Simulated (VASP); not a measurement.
Runs of VASP 6.6.1 on CdSe. Symmetry: F-43m, No. 216, cubic system. The conventional cell has a = 6.141 Å, b = 6.141 Å, c = 6.141 Å, α = 90.00°, β = 90.00°, γ = 90.00°. Within 3.5 Å of Cd (site symmetry -43m) lie 4 Se at 2.66 Å. Within 3.5 Å of Se (site symmetry -43m) lie 4 Cd at 2.66 Å. 

```csv
k mesh,gap on the mesh (eV),pressure (GPa)
4 × 4 × 4,(a),1.8
6 × 6 × 6,0.55,1.6
8 × 8 × 8,0.55,1.6
14 × 14 × 14,0.55,1.6
```

Alike in all rows: task single point; level PBE; potentials or basis VASP PAW PBE potentials, release 64 (Cd, Se); no spin polarisation; cell as given; cutoff (eV) 500; smearing gaussian 0.02 eV.

Problem. Fill in the values left out.

Solution. (a) 0.53.

Caveats: some runs use coarse meshes; semilocal functionals underestimate gaps, and a narrow one can read as zero.

A k mesh can miss the band edges, and the runs leave out spin-orbit coupling on Cd, Se.

Time and hardware: 4 timed runs behind this (PBE single point; inputs of 2 atoms) took 14 to 38 s of wall time each, on one MPI rank of Intel Xeon (Emerald Rapids) or Intel Xeon 8481C. Launch command: `mpirun -np 1 vasp_std > vasp.out`. The hosts were shared with other jobs.
